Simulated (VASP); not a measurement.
**CoSi2: single point with PBE**

CoSi2:

```
CELL_PARAMETERS angstrom
0.00000 2.76643 2.76643
2.76643 0.00000 2.76643
2.76643 2.76643 0.00000
ATOMIC_POSITIONS crystal
Co 0.00000 0.00000 0.00000
Si 0.25000 0.25000 0.25000
Si 0.75000 0.75000 0.75000
```

```
Program             : VASP 6.6.1
Task                : single point
Functional          : PBE
Potentials or basis : VASP PAW PBE potentials, release 64 (Co, Si)
Cutoff              : 520 eV
k mesh              : 14 × 14 × 14
Occupations         : gaussian, width 0.1 eV
Spin                : no spin polarisation
```

```json
{
 "Pressure": "-13.7 GPa",
 "Band gap on the k mesh": "zero (an odd number of electrons rules out a gap without spin polarisation)"
}
```

Levels at points of the mesh, in eV from the Fermi level:
| k point | band 7 | band 8 | band 9 | band 10 | band 11 | band 12 |
| --- | --- | --- | --- | --- | --- | --- |
| (0.00, 0.00, 0.00) | -0.15 | 3.04 | 3.04 | 3.04 | 3.41 | 3.41 |
| (0.50, 0.00, 0.00) | -1.38 | -0.42 | -0.42 | 2.37 | 3.12 | 3.12 |
| (0.50, 0.50, 0.00) | -1.71 | -1.64 | -1.13 | 1.20 | 2.88 | 8.44 |

Run time: 44 s on 1 thread of Intel(R) Xeon(R) Platinum 8559C (Emerald Rapids), on a shared host, peak memory 0.21 GiB.

Caveat: the cell stands under tension; the run has no spin polarisation. Spin polarisation is off, so any magnetic state and its effect on volume and gap are missing.
